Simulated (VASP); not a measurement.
# TiGa15As16 (a cell with a defect) (Ti_Ga m) in VASP: further runs

The runs below take TiGa15As16 (a cell with a defect) (Ti_Ga m) through single point, with PBE.

All numbers are computed with VASP 6.6.1; they aren't measurements. Logs are shortened: lines on timing, memory, paths and dates and some standing lists are left out, and cuts for length are marked.

## Step 1: The cell of the first run

The cell holds a defect, 32 atoms: a = 9.812 Å, b = 9.812 Å, c = 9.812 Å, α = 109.47°, β = 109.47°, γ = 109.47°.

## Step 2: Single point, PBE

File INCAR:

```
SYSTEM = TiGa15As16
ALGO = Normal ; EDIFF = 1E-6
ENCUT = 400 ; GGA = PE
GGA_COMPAT = .False. ; ISIF = 2
ISMEAR = 0 ; LASPH = .True.
LCHARG = .False. ; LREAL = Auto
LWAVE = .False. ; NBANDS = 166
NELECT = 288.0 ; NELM = 120
PREC = Accurate ; SIGMA = 0.01
```

File KPOINTS:

```
Automatic mesh
0
Gamma
  1 1 1
  0.25 0.25 0.25
```

File POSCAR:

```
TiGa15As16
1.0
   -5.6649742000      5.6649742000     -5.6649742000
    5.6649742000      5.6649742000      5.6649742000
    5.6649742000     -5.6649742000     -5.6649742000
Ga Ti As
15 1 16
Direct
    0.0016672210      0.0016672210     -0.0012472567
   -0.0029144777      0.2500000000      0.7483327790
   -0.0029144777      0.4983327790      0.5000000000
    0.0016672210      0.7487527433      0.2516672210
    0.2500000000     -0.0029144777      0.7483327790
    0.2500000000      0.4983327790      0.2470855223
    0.2500000000      0.7500000000      0.0000000000
    0.4983327790     -0.0029144777      0.5000000000
    0.4983327790      0.2500000000      0.2470855223
    0.5029144777      0.5029144777      0.0012472567
    0.5029144777      0.7512472567      0.7529144777
    0.7487527433      0.0016672210      0.2516672210
    0.7500000000      0.2500000000      0.0000000000
    0.7512472567      0.5029144777      0.7529144777
    0.7500000000      0.7500000000      0.5000000000
    0.2500000000      0.2500000000      0.5000000000
   -0.0004490613     -0.0004490613      0.7482774527
   -0.0002187654      0.2500000000      0.5000000000
   -0.0004490613      0.4982774527      0.2495509387
    0.0017225473      0.7512734861      0.0012734861
    0.2500000000     -0.0002187654      0.5000000000
    0.2500000000      0.2500000000      0.2497812346
    0.2500000000      0.5004490613     -0.0012734861
    0.2500000000      0.7487265139      0.7504490613
    0.4982774527     -0.0004490613      0.2495509387
    0.5004490613      0.2500000000     -0.0012734861
    0.5002187654      0.5002187654      0.7502187654
    0.5004490613      0.7487265139      0.5000000000
    0.7512734861      0.0017225473      0.0012734861
    0.7487265139      0.2500000000      0.7504490613
    0.7487265139      0.5004490613      0.5000000000
    0.7512734861      0.7512734861      0.2517225473
```

Potentials or basis: VASP PAW PBE potentials, release 64 (Ga_d, Ti_sv, As).

Run with:

```
$ cat potpaw_PBE.64/Ga_d/POTCAR potpaw_PBE.64/Ti_sv/POTCAR potpaw_PBE.64/As/POTCAR > POTCAR
$ mpirun -np 1 vasp_std > vasp.out
```

OUTCAR:

```text
SYSTEM = TiGa15As16
   EDIFF = 1E-6
   ENCUT = 400
   GGA = PE
   ISIF = 2
   ISMEAR = 0
   LASPH = .True.
   LREAL = Auto
   NELECT = 288.0
   NELM = 120
   PREC = Accurate

 ion  position               nearest neighbor table
   1  0.002  0.002  0.999-  17 2.44  22 2.45  20 2.47  29 2.47
   2  0.997  0.250  0.748-  30 2.44  18 2.45  23 2.47  17 2.47
   3  0.997  0.498  0.500-  31 2.44  18 2.45  24 2.47  19 2.47
   4  0.002  0.749  0.252-  19 2.44  21 2.45  20 2.47  32 2.47
   5  0.250  0.997  0.748-  24 2.44  21 2.45  26 2.47  17 2.47
   6  0.250  0.498  0.247-  23 2.44  22 2.45  28 2.47  19 2.47
[... 24 lines left out ...]
  31  0.749  0.500  0.500-   3 2.44  15 2.44   9 2.47  14 2.47
  32  0.751  0.751  0.252-  10 2.44  15 2.44  12 2.47   4 2.47

  LATTYP: Found a body centered cubic cell.
 ALAT       =    11.3299484000

  Lattice vectors:

 A1 = (  -5.6649742000,   5.6649742000,  -5.6649742000)
 A2 = (   5.6649742000,   5.6649742000,   5.6649742000)
 A3 = (   5.6649742000,  -5.6649742000,  -5.6649742000)

Analysis of symmetry for initial positions (statically):
=====================================================================
 Subroutine PRICEL returns:
 Original cell was already a primitive cell.

 Routine SETGRP: Setting up the symmetry group for a
 body centered cubic supercell.

 Subroutine GETGRP returns: Found 24 space group operations
 (whereof  2 operations were pure point group operations)
 out of a pool of 48 trial point group operations.

The static configuration has the point symmetry C_1h.
 The point group associated with its full space group is T_d .

Analysis of symmetry for dynamics (positions and initial velocities):
=====================================================================
 Subroutine PRICEL returns:
 Original cell was already a primitive cell.

 Routine SETGRP: Setting up the symmetry group for a
 body centered cubic supercell.

 Subroutine GETGRP returns: Found 24 space group operations
 (whereof  2 operations were pure point group operations)
 out of a pool of 48 trial point group operations.

The dynamic configuration has the point symmetry C_1h.
 The point group associated with its full space group is T_d .

[... 134 lines left out ...]
   EDIFF  = 0.1E-05   stopping-criterion for ELM
   LREAL  =      T    real-space projection
   EDIFFG = 0.1E-04   stopping-criterion for IOM
   NSW    =      0    number of steps for IOM
   IBRION =     -1    ionic relax: 0-MD 1-quasi-New 2-CG
   NFREE  =      0    steps in history (QN), initial steepest desc. (CG)
   ISIF   =      2    stress and relaxation
   ISYM   =      2    0-nonsym 1-usesym 2-fastsym
   POTIM  = 0.5000    time-step for ionic-motion
   TEBEG  =    0.0;   TEEND  =   0.0 temperature during run
   PSTRESS=    0.0 pullay stress
   NELECT =     288.0000    total number of electrons
   NUPDOWN=      -1.0000    fix difference up-down
   EMIN   =  10.00;   EMAX   =-10.00  energy-range for DOS
   EFERMI =   0.00;   METHOD = LEGACY
   ISMEAR =     0;   SIGMA  =   0.01  broadening in eV -4-tet -1-fermi 0-gaus
   EFERMI_NEDOS =   21; number of points for ismear=-14 and -15
   IALGO  =     38    algorithm
   IMIX   =      4    mixing-type and parameters
     AMIX     =   0.40;   BMIX     =  1.00
     AMIX_MAG =   1.60;   BMIX_MAG =  1.00
  volume/ion in A,a.u.               =      22.72       153.36
  Fermi-wavevector in a.u.,A,eV,Ry     =   1.202230  2.271886 19.665290  1.445358
  Thomas-Fermi vector in A             =   2.338018
   LORBIT       =      0    0 simple, 1 ext, 2 COOP (PROOUT), +10 PAW based schemes
   GGA     = PE    functional components
   LHFCALC =     F    Hartree Fock is set to
   AEXX    =    0.0000 exact exchange contribution
   IVDW    =     0    specifies the selected vdW correction
   LEPSILON=     F    determine dielectric tensor
   LRPA    =     F    only Hartree local field effects (RPA)
 non-spin polarized calculation
 Gauss-broadening in eV      SIGMA  =   0.01
  energy-cutoff  :      400.00
  volume of cell :      727.20
 maximum number of plane-waves:     13172
 NGX is ok and might be reduce to    64
   NGX = 31   NGY = 31   NGZ = 31

 number of electron     288.0000024 magnetization

 Free energy of the ion-electron system (eV)
  ---------------------------------------------------
  ext. energy  EPLUGINS =         0.00000000
  ---------------------------------------------------
  free energy    TOTEN  =      -129.20501703 eV

  energy without entropy =     -129.19373324  energy(sigma->0) =     -129.19937514

 E-fermi :   5.0615     XC(G=0):  -9.5839

 val. band max:        5.0614736025   @ k =   0.2500   0.2500   0.2500
 cond. band min:       5.0614740561   @ k =   0.2500   0.2500   0.2500
 fundamental gap:      0.0000004535
 Fermi energy:         5.0614738293

 k-point     1 :       0.2500    0.2500    0.2500
  band No.  band energies     occupation
      1     -52.0289      2.00000
      2     -28.3651      2.00000
      3     -28.3651      2.00000
      4     -28.3651      2.00000
      5     -10.9770      2.00000
      6     -10.9770      2.00000
[... 148 lines left out ...]
    155       6.0808      0.00000
    156       6.1659      0.00000
 [bands above 156 left out]

------------------------ aborting loop because EDIFF is reached ----------------------------------------

  FORCE on cell =-STRESS in cart. coord.  units (eV):
  Direction    XX          YY          ZZ          XY          YZ          ZX
  --------------------------------------------------------------------------------------
  -------------------------------------------------------------------------------------
  Total       24.8182047     24.8182047     24.8182047     -0.0000000      0.0000000     -0.0000000
  in kB       54.6798285     54.6798285     54.6798285     -0.0000000      0.0000000     -0.0000000
  external PRESSURE =      54.6798285 kB  Pullay stress =       0.0000000 kB

 VOLUME and BASIS-vectors are now :
 -----------------------------------------------------------------------------
  energy-cutoff  :      400.00
  volume of cell :      727.20
      direct lattice vectors                 reciprocal lattice vectors
    -5.664974200  5.664974200 -5.664974200     0.000000000  0.088261655 -0.088261655
     5.664974200  5.664974200  5.664974200     0.088261655  0.088261655  0.000000000
     5.664974200 -5.664974200 -5.664974200     0.088261655  0.000000000 -0.088261655

 POSITION                                       TOTAL-FORCE (eV/Angst)
 -----------------------------------------------------------------------------------
      5.65791     -5.63902     -5.65791        -0.002175     -0.006160      0.002175
      0.00707      2.82542     -8.47151         0.002175     -0.002175     -0.006160
      0.00707      5.63902     -5.65791         0.002175      0.006160      0.002175
      5.65791      2.82542      2.80653        -0.002175     -0.002175      0.006160
      8.47151      2.82542     -0.00707         0.006160     -0.002175     -0.002175
      2.80653      2.83955      0.00707         0.006160      0.002175      0.002175
[... 24 lines left out ...]
      1.42600      4.24406     -4.23897         0.005009     -0.001241      0.005009
      1.42600      7.08589     -1.42600         0.005009      0.001241     -0.005009
 -----------------------------------------------------------------------------------
    total drift:                               -0.000000     -0.000005      0.000000

  FREE ENERGIE OF THE ION-ELECTRON SYSTEM (eV)
  ---------------------------------------------------
  free  energy   TOTEN  =      -129.2050170350 eV

  energy  without entropy=     -129.1937332433  energy(sigma->0) =     -129.19937514
```

Wall time 2.5 min (1 thread of Intel Xeon Platinum 8559C (Emerald Rapids), shared host); peak memory 0.57 GiB.

Results:

| Item | Value |
| --- | --- |
| Free energy | -129.2050 eV |
| Largest force | 0.007 eV/Å |

Forces on the atoms (eV/Å):
```
Ga  -0.002 -0.006  0.002
Ga   0.002 -0.002 -0.006
Ga   0.002  0.006  0.002
Ga  -0.002 -0.002  0.006
Ga   0.006 -0.002 -0.002
Ga   0.006  0.002  0.002
Ga   0.000  0.000  0.000
Ga  -0.002  0.006 -0.002
Ga  -0.002  0.002 -0.006
Ga   0.002 -0.006 -0.002
Ga   0.002  0.002  0.006
Ga  -0.006 -0.002  0.002
Ga   0.000  0.000  0.000
Ga  -0.006  0.002 -0.002
Ga   0.000  0.000  0.000
Ti   0.000  0.000  0.000
As  -0.005  0.001  0.005
As   0.000  0.000  0.000
As  -0.005 -0.005 -0.001
As   0.001  0.005 -0.005
As   0.000  0.000  0.000
As   0.000  0.000  0.000
As  -0.001  0.005  0.005
As  -0.001 -0.005 -0.005
As   0.001 -0.005  0.005
As  -0.005  0.005  0.001
As   0.000  0.000  0.000
As  -0.005 -0.001 -0.005
As   0.005  0.005 -0.001
As   0.005 -0.005  0.001
As   0.005 -0.001  0.005
As   0.005  0.001 -0.005
```

Levels at points of the mesh, in eV from the Fermi level:
```
           k point  band 140  band 141  band 142  band 143  band 144  band 145  band 146  band 147
(0.25, 0.25, 0.25)     -1.84     -1.80     -1.80     -1.80      0.00      0.00      0.32      0.32
```

Caveat: the k points lie up to 0.78 Å⁻¹ apart; the cell carries a net charge on a neutralising background, which shifts energy and pressure; the cell is charged against a uniform background, so pressure and absolute levels hang on convention.

## Step 3: Single point, PBE

File INCAR:

```
SYSTEM = TiGa15As16
PREC = Accurate
ENCUT = 400
EDIFF = 1E-6
ISMEAR = 0
SIGMA = 0.01
LREAL = Auto
LASPH = .True.
NELM = 120
ALGO = Normal
ISIF = 2
LWAVE = .False.
LCHARG = .False.
GGA = PE
NELECT = 288.0
NBANDS = 166
GGA_COMPAT = .False.
```

KPOINTS is that of step 2.

POSCAR, as its differences from that of step 2:

```diff
@@ -2,5 +2,5 @@
 1.0
-   -5.6649742000      5.6649742000     -5.6649742000
-    5.6649742000      5.6649742000      5.6649742000
-    5.6649742000     -5.6649742000     -5.6649742000
+   -5.6649742041      5.6649742041     -5.6649742041
+    5.6649742041      5.6649742041      5.6649742041
+    5.6649742041     -5.6649742041     -5.6649742041
 Ga Ti As
```

Potentials or basis: VASP PAW PBE potentials, release 64 (Ga_d, Ti_sv, As).

Run with:

```
$ cat potpaw_PBE.64/Ga_d/POTCAR potpaw_PBE.64/Ti_sv/POTCAR potpaw_PBE.64/As/POTCAR > POTCAR
$ mpirun -np 1 vasp_std > vasp.out
```

It took 2.4 min on 1 thread of Intel Xeon Platinum 8559C (Emerald Rapids), shared host; peak memory 0.57 GiB.

The run converged. Its results:

```yaml
Free_energy: -129.2050 eV
Largest_force: 0.007 eV/Å
```

Forces on the atoms (eV/Å):
```
Ga  -0.002 -0.006  0.002
Ga   0.002 -0.002 -0.006
Ga   0.002  0.006  0.002
Ga  -0.002 -0.002  0.006
Ga   0.006 -0.002 -0.002
Ga   0.006  0.002  0.002
Ga   0.000  0.000  0.000
Ga  -0.002  0.006 -0.002
Ga  -0.002  0.002 -0.006
Ga   0.002 -0.006 -0.002
Ga   0.002  0.002  0.006
Ga  -0.006 -0.002  0.002
Ga   0.000  0.000  0.000
Ga  -0.006  0.002 -0.002
Ga   0.000  0.000  0.000
Ti   0.000  0.000  0.000
As  -0.005  0.001  0.005
As   0.000  0.000  0.000
As  -0.005 -0.005 -0.001
As   0.001  0.005 -0.005
As   0.000  0.000  0.000
As   0.000  0.000  0.000
As  -0.001  0.005  0.005
As  -0.001 -0.005 -0.005
As   0.001 -0.005  0.005
As  -0.005  0.005  0.001
As   0.000  0.000  0.000
As  -0.005 -0.001 -0.005
As   0.005  0.005 -0.001
As   0.005 -0.005  0.001
As   0.005 -0.001  0.005
As   0.005  0.001 -0.005
```

Levels at points of the mesh, in eV from the Fermi level:
```
           k point  band 140  band 141  band 142  band 143  band 144  band 145  band 146  band 147
(0.25, 0.25, 0.25)     -1.84     -1.80     -1.80     -1.80      0.00      0.00      0.32      0.32
```

Caveat: the k points lie up to 0.78 Å⁻¹ apart; the cell carries a net charge on a neutralising background, which shifts energy and pressure; the cell is charged against a uniform background, so pressure and absolute levels hang on convention.

## Step 4: Single point, PBE

File INCAR:

```
PREC = Accurate
ENCUT = 400
EDIFF = 1E-6
ISMEAR = 0
SIGMA = 0.01
LREAL = Auto
LASPH = T
NELM = 120
ALGO = Normal
ISIF = 2
LWAVE = F
LCHARG = T
GGA = PE
LELF = T
LVHAR = T
NBANDS = 166
NELECT = 286.0
GGA_COMPAT = F
```

KPOINTS is that of step 3.

File POSCAR:

```
TiGa15As16
1.0
   -5.6649742000      5.6649742000     -5.6649742000
    5.6649742000      5.6649742000      5.6649742000
    5.6649742000     -5.6649742000     -5.6649742000
Ga Ti As
15 1 16
Direct
   -0.0024606599     -0.0024606599     -0.0023770989
    0.0000835610      0.2500000000      0.7524606599
    0.0000835610      0.5024606599      0.5000000000
   -0.0024606599      0.7476229011      0.2475393401
    0.2500000000      0.0000835610      0.7524606599
    0.2500000000      0.5024606599      0.2500835610
    0.2500000000      0.7500000000      0.0000000000
    0.5024606599      0.0000835610      0.5000000000
    0.5024606599      0.2500000000      0.2500835610
    0.4999164390      0.4999164390      0.0023770989
    0.4999164390      0.7523770989      0.7499164390
    0.7476229011     -0.0024606599      0.2475393401
    0.7500000000      0.2500000000      0.0000000000
    0.7523770989      0.4999164390      0.7499164390
    0.7500000000      0.7500000000      0.5000000000
    0.2500000000      0.2500000000      0.5000000000
   -0.0010482126     -0.0010482126      0.7490275662
   -0.0010211543      0.2500000000      0.5000000000
   -0.0010482126      0.4990275662      0.2489517874
    0.0009724338      0.7499242212     -0.0000757788
    0.2500000000     -0.0010211543      0.5000000000
    0.2500000000      0.2500000000      0.2489788457
    0.2500000000      0.5010482126      0.0000757788
    0.2500000000      0.7500757788      0.7510482126
    0.4990275662     -0.0010482126      0.2489517874
    0.5010482126      0.2500000000      0.0000757788
    0.5010211543      0.5010211543      0.7510211543
    0.5010482126      0.7500757788      0.5000000000
    0.7499242212      0.0009724338     -0.0000757788
    0.7500757788      0.2500000000      0.7510482126
    0.7500757788      0.5010482126      0.5000000000
    0.7499242212      0.7499242212      0.2509724338
```

Run with:

```
$ cat potpaw_PBE.64/Ga_d/POTCAR potpaw_PBE.64/Ti_sv/POTCAR potpaw_PBE.64/As/POTCAR > POTCAR
$ mpirun -np 1 vasp_std > vasp.out
```

Run time: 2.4 min. Hardware: 1 thread of Intel Xeon Platinum 8559C (Emerald Rapids), shared host; peak memory 0.57 GiB.

The run converged. Its results:

* Free energy: -138.8040 eV
* Largest force: 0.027 eV/Å

Forces in eV/Å, atoms in the order of the input:
```
Ga  -0.016 -0.014  0.016
Ga   0.016 -0.016 -0.014
Ga   0.016  0.014  0.016
Ga  -0.016 -0.016  0.014
Ga   0.014 -0.016 -0.016
Ga   0.014  0.016  0.016
Ga   0.000  0.000  0.000
Ga  -0.016  0.014 -0.016
Ga  -0.016  0.016 -0.014
Ga   0.016 -0.014 -0.016
Ga   0.016  0.016  0.014
Ga  -0.014 -0.016  0.016
Ga   0.000  0.000  0.000
Ga  -0.014  0.016 -0.016
Ga   0.000  0.000  0.000
Ti   0.000  0.000  0.000
As   0.007  0.001 -0.007
As  -0.015  0.015 -0.015
As   0.007  0.007 -0.001
As   0.001 -0.007  0.007
As   0.015  0.015  0.015
As   0.015 -0.015 -0.015
As  -0.001 -0.007 -0.007
As  -0.001  0.007  0.007
As   0.001  0.007 -0.007
As   0.007 -0.007  0.001
As  -0.015 -0.015  0.015
As   0.007 -0.001  0.007
As  -0.007 -0.007 -0.001
As  -0.007  0.007  0.001
As  -0.007 -0.001 -0.007
As  -0.007  0.001  0.007
```

Levels at points of the mesh, in eV from the Fermi level:
| k point | band 139 | band 140 | band 141 | band 142 | band 143 | band 144 | band 145 | band 146 | band 147 | band 148 |
| --- | --- | --- | --- | --- | --- | --- | --- | --- | --- | --- |
| (0.25, 0.25, 0.25) | -0.19 | -0.19 | -0.11 | -0.11 | -0.11 | 1.09 | 1.09 | 1.91 | 1.91 | 1.91 |

Caveat: the k points lie up to 0.78 Å⁻¹ apart; the cell carries a net charge on a neutralising background, which shifts energy and pressure; the cell is charged against a uniform background, so pressure and absolute levels hang on convention.

## Step 5: Single point, PBE

File INCAR:

```
PREC = Accurate
ENCUT = 400
EDIFF = 1E-6
ISMEAR = 0
SIGMA = 0.01
LREAL = Auto
LASPH = True
NELM = 120
ALGO = Normal
ISIF = 2
LWAVE = False
LCHARG = False
GGA = PE
NBANDS = 166
NELECT = 286.0
GGA_COMPAT = False
```

KPOINTS is that of step 4.

POSCAR, as its differences from that of step 4:

```diff
@@ -2,5 +2,5 @@
 1.0
-   -5.6649742000      5.6649742000     -5.6649742000
-    5.6649742000      5.6649742000      5.6649742000
-    5.6649742000     -5.6649742000     -5.6649742000
+   -5.6649742041      5.6649742041     -5.6649742041
+    5.6649742041      5.6649742041      5.6649742041
+    5.6649742041     -5.6649742041     -5.6649742041
 Ga Ti As
```

Run with:

```
$ cat potpaw_PBE.64/Ga_d/POTCAR potpaw_PBE.64/Ti_sv/POTCAR potpaw_PBE.64/As/POTCAR > POTCAR
$ mpirun -np 1 vasp_std > vasp.out
```

Wall time 2.6 min (1 thread of Intel Xeon Platinum 8559C (Emerald Rapids), shared host); peak memory 0.56 GiB.

The run converged. Its results:

```yaml
Free_energy: -138.8040 eV
Largest_force: 0.027 eV/Å
```

Forces on the atoms (eV/Å):
```
Ga  -0.016 -0.014  0.016
Ga   0.016 -0.016 -0.014
Ga   0.016  0.014  0.016
Ga  -0.016 -0.016  0.014
Ga   0.014 -0.016 -0.016
Ga   0.014  0.016  0.016
Ga   0.000  0.000  0.000
Ga  -0.016  0.014 -0.016
Ga  -0.016  0.016 -0.014
Ga   0.016 -0.014 -0.016
Ga   0.016  0.016  0.014
Ga  -0.014 -0.016  0.016
Ga   0.000  0.000  0.000
Ga  -0.014  0.016 -0.016
Ga   0.000  0.000  0.000
Ti   0.000  0.000  0.000
As   0.007  0.001 -0.007
As  -0.015  0.015 -0.015
As   0.007  0.007 -0.001
As   0.001 -0.007  0.007
As   0.015  0.015  0.015
As   0.015 -0.015 -0.015
As  -0.001 -0.007 -0.007
As  -0.001  0.007  0.007
As   0.001  0.007 -0.007
As   0.007 -0.007  0.001
As  -0.015 -0.015  0.015
As   0.007 -0.001  0.007
As  -0.007 -0.007 -0.001
As  -0.007  0.007  0.001
As  -0.007 -0.001 -0.007
As  -0.007  0.001  0.007
```

Levels at points of the mesh, in eV from the Fermi level:
```tsv
k point	band 141	band 142	band 143	band 144	band 145	band 146
(0.25, 0.25, 0.25)	-0.11	-0.11	-0.11	1.09	1.09	1.91
```

Caveat: the k points lie up to 0.78 Å⁻¹ apart; the cell carries a net charge on a neutralising background, which shifts energy and pressure; the cell is charged against a uniform background, so pressure and absolute levels hang on convention.
